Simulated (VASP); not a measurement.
A run of VASP 6.6.1 is set up as follows.

File INCAR:

```
ALGO = Normal ; DIPOL = 0.5 0.5 0.695
EDIFF = 1E-6 ; ENCUT = 520
GGA = PS ; GGA_COMPAT = False
IDIPOL = 3 ; ISIF = 2
ISMEAR = 0 ; IVDW = 13
LASPH = True ; LCHARG = False
LDIPOL = True ; LREAL = False
LWAVE = False ; NBANDS = 26
NELM = 120 ; NELMDL = -8
PREC = Accurate ; SIGMA = 0.04
```

File KPOINTS:

```
k-points
0
Gamma
  9 9 1
```

POSCAR

```
C
1.0
    0.0000000287      4.7747869878      0.0000000000
   -4.1350868435     -2.3873934691      0.0000000000
    0.0000000000      0.0000000000     21.4016863595
C
8
Direct
    0.8332700704     -0.0001232929      0.6950693064
    0.8332733034      0.5000632629      0.6950693064
    0.3333333333      0.0000000000      0.6946721268
    0.3334566262      0.5000600300      0.6950693064
   -0.0001232929      0.8332700704      0.6950693064
    0.0000000000      0.3333333333      0.6946721268
    0.5000632629      0.8332733034      0.6950693064
    0.5000600300      0.3334566262      0.6950693064
```

Potentials or basis: VASP PAW PBE potentials, release 64 (C).

Run with:

```sh
$ cat potpaw_PBE.64/C/POTCAR > POTCAR
$ mpirun -np 1 vasp_std > vasp.out
```

(1) Predict the band gap on the k mesh.

(2) Estimate the dispersion energy per atom.

Answers

(1) zero (filled and empty bands touch).

(2) -0.052 eV.

The PBEsol+D4 single point behind this (8 atoms in its input) took 4.1 min (wall time) on one MPI rank of Intel Xeon 8481C. The host was shared with other jobs, which can slow a run.
